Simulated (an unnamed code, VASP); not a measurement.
## One calculation of AgI, two programs

File POSCAR:

```
AgI
1.0
   -2.3243249430      2.3243249430      3.2907521190
    2.3243249430     -2.3243249430      3.2907521190
    2.3243249430      2.3243249430     -3.2907521190
Ag I
1 1
Direct
    0.2500000000      0.7500000000      0.5000000000
    0.0000000000      0.0000000000      0.0000000000
```

INCAR.step1

```
PREC     = Accurate       # precision mode
ENCUT    = 400            # plane-wave cutoff, eV
EDIFF    = 1E-5           # SCF threshold, eV
ISMEAR   = 0              # smearing method
SIGMA    = 0.01           # smearing width, eV
LREAL    = False          # projectors in reciprocal space
LASPH    = True           # aspherical terms in the spheres
NELM     = 120            # most SCF steps
ALGO     = Normal         # electronic algorithm
ISIF     = 2              # what is computed and relaxed
LWAVE    = True           # write WAVECAR
LCHARG   = False          # write CHGCAR
GGA      = PE             # functional
NBANDS   = 16             # bands
GGA_COMPAT= False        
KPAR     = 4
```

The input INCAR.step2:

```
PREC     = Accurate       # precision mode
ENCUT    = 400            # plane-wave cutoff, eV
EDIFF    = 1E-6           # SCF threshold, eV
ISMEAR   = 0              # smearing method
SIGMA    = 0.01           # smearing width, eV
LREAL    = False          # projectors in reciprocal space
LASPH    = True           # aspherical terms in the spheres
NELM     = 120            # most SCF steps
ALGO     = Normal         # electronic algorithm
ISIF     = 2              # what is computed and relaxed
LWAVE    = False          # write WAVECAR
LCHARG   = False          # write CHGCAR
GGA      = PE             # functional
LHFCALC  = True           # exact exchange
AEXX     = 1.0            # exact-exchange fraction
ALDAC    = 0.0          
AGGAC    = 0.0          
PRECFOCK = Normal       
ISTART   = 1            
NBANDS   = 16             # bands
GGA_COMPAT= False        
KPAR     = 4
```

Contents of KPOINTS:

```
Automatic mesh
0
Gamma
  6 6 6
```

Input for the unnamed code:

```yaml
crystal:
  lattice:
    - [-2.324324943, 2.324324943, 3.290752119]
    - [2.324324943, -2.324324943, 3.290752119]
    - [2.324324943, 2.324324943, -3.290752119]
  atoms:
    - { symbol: Ag, position: [0.25, 0.75, 0.5] }
    - { symbol: I, position: [0.0, 0.0, 0.0] }
kpoints:
  mp_grid: { grid: [6, 6, 6] }
  band_path:
    path:
      - [0.0, 0.0, 0.0]
      - [0.0, 0.0, 0.5]
      - [0.25, 0.25, 0.25]
      - [0.0, 0.5, 0.0]
      - [0.5, 0.5, -0.5]
      - [0.3747220829, 0.6252779171, -0.3747220829]
      - [-0.3747220829, 0.3747220829, 0.3747220829]
      - [-0.2494441657, 0.2494441657, 0.5]
      - [0.5, 0.5, -0.2494441657]
    npoints: 1
hamiltonian:
  xc: hf
scf:
  occupations: { method: fixed }
  n_extra_bands: 4
output:
  forces: true
  stress: true
  eigenvalues: true
  write_density: true
  write_potential: true
  elf: true
  volumetric_format: npy
```

Alike in both runs: task single point; functional HF; k mesh 6 × 6 × 6; no spin polarisation.

|  | VASP | unnamed code |
| --- | --- | --- |
| version | VASP 6.6.1 | unnamed code |
| potentials or method | VASP PAW PBE potentials, release 64 (Ag, I) | plane waves, PAW |
| plane-wave cutoff (eV) | 400 | 420 |
| occupations | gaussian, width 0.01 eV | fixed |
| valence electrons in the cell | 18 | 36 |

```csv
,VASP,unnamed code,unnamed code less VASP
gap on the k mesh at the Fermi level (eV),8.83,8.87,+0.032
pressure (GPa),5.4,6.0,+0.56
```

VASP's potentials were made for PBE, not for HF. VASP's potentials hold 18 valence electrons a cell and the unnamed code's 36, so a difference there can come from the potentials and not from the codes. The unnamed code's warnings: stress exchange threshold loose, stress scf threshold loose.

Neither program's run includes spin-orbit coupling.

How long it took:

|  | unnamed code | VASP |
| --- | --- | --- |
| wall time | 92 s | not given |
| run on | 2 threads | 4 cores (one MPI rank each) |
| processor | Intel Xeon 6975P-C (Granite Rapids) | Intel Xeon Platinum 8259CL (Skylake/Cascade Lake) |
| launch command | `dft run input.yaml --threads 2 --pin off --max-ram 2211MiB --backend cpu --events-out ev --progress --plain --runs-dir out` | `mpirun -np 4 vasp_std > vasp.out` |

Each run was timed once on a host shared with other jobs, which can slow it. A run may also have computed things that aren't shown. The unnamed code was a development build. These times show the scale of the cost.
